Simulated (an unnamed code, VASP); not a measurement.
## Two plane-wave programs on Na

File INCAR:

```
PREC = Accurate
ENCUT = 600
EDIFF = 1E-6
ISMEAR = 0
SIGMA = 0.1
LREAL = False
LASPH = True
NELM = 60
ALGO = Fast
ISIF = 3
LWAVE = False
LCHARG = False
GGA = PS
IBRION = 2
NSW = 80
EDIFFG = -0.01
```

Contents of KPOINTS:

```
regular mesh
0
Gamma
  12 12 4
```

Contents of POSCAR:

```
Na
1.0
    3.6552988681      0.0000000000      0.0000000000
    0.0000000000      3.4757621621      0.0000000000
    0.0000000000      0.0000000000     11.6789649751
Na
4
Direct
    0.2499958055      0.2500000000      0.8816907084
    0.2500041945      0.7500000000      0.3816907084
    0.7499958055      0.2500000000      0.6183092916
    0.7500041945      0.7500000000      0.1183092916
```

Input for the unnamed code:

```yaml
crystal:
  lattice:
    - [3.6552988681, 0.0, 0.0]
    - [0.0, 3.4757621621, 0.0]
    - [0.0, 0.0, 11.6789649751]
  atoms:
    - { symbol: Na, position: [0.2499958055, 0.25, 0.8816907084] }
    - { symbol: Na, position: [0.2500041945, 0.75, 0.3816907084] }
    - { symbol: Na, position: [0.7499958055, 0.25, 0.6183092916] }
    - { symbol: Na, position: [0.7500041945, 0.75, 0.1183092916] }
basis:
  ecutwfc: 420
kpoints:
  mp_grid: { grid: [12, 12, 4] }
hamiltonian:
  xc: pbesol
scf:
  occupations: { method: gaussian, width: 0.1 }
output:
  forces: true
  stress: true
  eigenvalues: true
relax:
  adjacent_minimum: "off"
  f_tol: 0.01
  max_steps: 60
  cell: { stress_tol: 0.1 }
```

Alike in both runs: task relaxation of cell and atoms; functional PBEsol; k mesh 12 × 12 × 4; occupations gaussian, width 0.1 eV; no spin polarisation.

|  | VASP | unnamed code |
| --- | --- | --- |
| version | VASP 6.6.1 | unnamed code |
| potentials or method | VASP PAW PBE potentials, release 64 (Na_pv) | scalar-relativistic, plane waves, PAW |
| plane-wave cutoff (eV) | 600 | 420 |
| valence electrons in the cell | 28 | 36 |

The unnamed code gave:

| Item | Value |
| --- | --- |
| gap on the k mesh at the Fermi level, each at its own relaxed structure (eV) | none |
| relaxed volume (Å³/atom) | 37.28 |
| relaxed length of the cell vector where the two differ most in proportion (Å) | 3.637 |

**Question.** What did VASP give for the same quantities?

**Answer.** gap on the k mesh at the Fermi level, each at its own relaxed structure (eV): none; relaxed volume (Å³/atom): 37.38; relaxed length of the cell vector where the two differ most in proportion (Å): 3.649.

VASP's potentials were made for PBE, not for PBEsol. A gap of «none» marks a metal or a gap that the smearing closes. VASP's potentials hold 28 valence electrons a cell and the unnamed code's 36, so a difference there can come from the potentials and not from the codes. The unnamed code's warnings: structure snapped to symmetry.

Run times:

- unnamed code: 84 s of wall time on 1 thread of an Arm Neoverse V2, started by `dft run input.yaml --threads 1 --pin off --max-ram 2560MiB --backend cpu --events-out ev --progress --plain --runs-dir out`.

Each time is that of a single run on a shared host, so it is rough. The unnamed code's time covers its whole relaxation, of 4 steps. The unnamed code was a development build. These times show the scale of the cost.
